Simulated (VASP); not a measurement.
**Ge: single point with r2SCAN**

The system is Ge, a slab with vacuum.

```xyz
6
Lattice="4.0123 0.0000 0.0000 -2.0061 3.4747 0.0000 0.0000 0.0000 23.3710" Properties=species:S:1:pos:R:3 pbc="T T T"
Ge    0.0000    0.0000    7.9670
Ge    0.0000    2.3165    8.7306
Ge    0.0000    2.3165   11.2863
Ge    2.0061    1.1582   12.0847
Ge    2.0061    1.1582   14.6404
Ge    0.0000    0.0000   15.4040
```

```json
{"Program": "VASP 6.6.1", "Task": "single point", "Functional": "r2SCAN", "Potentials or basis": "VASP PAW PBE potentials, release 64 (Ge_d)", "Cutoff": "450 eV", "k mesh": "9 × 9 × 1", "Occupations": "fermi-dirac, width 0.02 eV", "Spin": "no spin polarisation"}
```

```json
{
 "Largest force": "0.072 eV/Å",
 "Band gap on the k mesh": "0.03 eV (least direct gap 0.20 eV)"
}
```

Forces on the atoms (eV/Å):
```
Ge   0.000  0.000 -0.064
Ge   0.000  0.000  0.072
Ge   0.000  0.000 -0.007
Ge   0.000  0.000 -0.001
Ge   0.000  0.000  0.023
Ge   0.000  0.000 -0.023
```

Levels at points of the mesh, in eV from the valence-band top:
```csv
k point,band 40,band 41,band 42,band 43,band 44,band 45
"(0.00, 0.00, 0.00)",-0.45,0.00,0.00,0.82,1.09,1.48
```

It took 33 min on 1 thread of Oxide Virtual Turin-like Processor, with other jobs on the host, peak memory 0.4 GiB.

Caveat: the smearing spreads over this small gap; the PAW data sets were made with another functional, which shifts forces and pressure a little.
